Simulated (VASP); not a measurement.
A run of VASP 6.6.1 is set up as follows.

The input POSCAR:

```
C
1.0
    2.5100000000      0.0000000000      0.0000000000
   -1.2550000000      2.1737237635      0.0000000000
    0.0000000000      0.0000000000      4.1600000000
C
4
Direct
    0.3333333333      0.6666666667      0.0625000000
    0.6666666667      0.3333333333      0.5625000000
    0.6666666667      0.3333333333      0.9375000000
    0.3333333333      0.6666666667      0.4375000000
```

Contents of INCAR.step1:

```
SYSTEM = C
PREC = Accurate
ENCUT = 660
ISMEAR = 0
SIGMA = 0.01
LREAL = .False.
LASPH = .True.
NELM = 120
NBANDS = 16
GGA = PE
ALGO = Normal
EDIFF = 1E-5
LWAVE = .True.
LCHARG = .False.
GGA_COMPAT = .False.
```

Contents of INCAR.step2:

```
SYSTEM = C
PREC = Accurate
ENCUT = 660
EDIFF = 1E-6
ISMEAR = 0
SIGMA = 0.01
LREAL = .False.
LASPH = .True.
NELM = 120
ALGO = Normal
ISIF = 2
LWAVE = .False.
LCHARG = .False.
METAGGA = R2SCAN
LMIXTAU = .True.
NBANDS = 16
ISTART = 1
GGA_COMPAT = .False.
```

Contents of KPOINTS:

```
regular mesh
0
Gamma
  12 12 8
  0 0 0
```

Potentials or basis: VASP PAW PBE potentials, release 64 (C).

Command:

```console
$ cat potpaw_PBE.64/C/POTCAR > POTCAR
$ cp INCAR.step1 INCAR
$ mpirun -np 1 vasp_std > vasp.out
$ cp INCAR.step2 INCAR
$ mpirun -np 1 vasp_std > vasp.out
```

Question: Predict the largest force.

Answer: 0.077 eV/Å.

Question: Estimate the pressure.

Answer: -1.3 GPa.

Stress tensor (GPa, compression positive):
```
-3.41  0.00  0.00
 0.00 -3.41  0.00
 0.00  0.00  3.00
```

Caveat: the stress differs along the axes, from -3 to 3 GPa; the PAW data sets were made with another functional, which shifts forces and pressure a little.

Run time: the r2SCAN single point behind this (4 atoms in its input) needed 1.8 min of wall time on one MPI rank of Intel Xeon (Emerald Rapids). The host was shared, so the time is rough.
